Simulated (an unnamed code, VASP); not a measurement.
## One calculation of ZnO, two programs

```
Zn O
1.0
     3.24198    0.00000    0.00000
    -1.62099    2.80764    0.00000
     0.00000    0.00000    5.22764
Zn O
2 2
Cartesian
  0.0000 1.8718 0.0076
  1.6210 0.9359 2.6214
  0.0000 1.8718 1.9899
  1.6210 0.9359 4.6037
```

Alike in both runs: task single point; functional PBE-based global hybrid with a share of 0.5 of exact exchange; k mesh 4 × 4 × 4; occupations gaussian, width 0.05 eV; no spin polarisation.

```csv
,VASP,unnamed code
version,VASP 6.6.1,unnamed code
potentials or method,"VASP PAW PBE potentials, release 64 (Zn, O_h)","scalar-relativistic, plane waves, PAW"
plane-wave cutoff (eV),1000,420
valence electrons in the cell,36,36
```

```tsv
	VASP	unnamed code	unnamed code less VASP
gap on the k mesh at the Fermi level (eV)	5.79	5.81	+0.021
least direct gap on the mesh (eV)	5.79	5.81	+0.021
rms of the force components (eV/Å)	0.012	0.013	+0.0011
```

VASP's potentials were made for PBE, not for PBE-based global hybrid. Atom by atom the forces differ by 0.001 eV/Å (rms over components). The unnamed code's warnings: stress exchange threshold loose, stress scf threshold loose.

The k mesh is coarse, so the values compare programs but aren't converged.

Time and hardware:

- unnamed code: 10 s of wall time on 4 threads of an Arm Neoverse V2, started by `dft run input.yaml --threads 4 --pin off --max-ram 8192MiB --backend cpu --events-out ev --progress --plain --runs-dir out`.

Each time is that of a single run on a host shared with other jobs, which can slow it. A run may also have computed things that aren't shown. The unnamed code was a development build. These times show the scale of the cost.
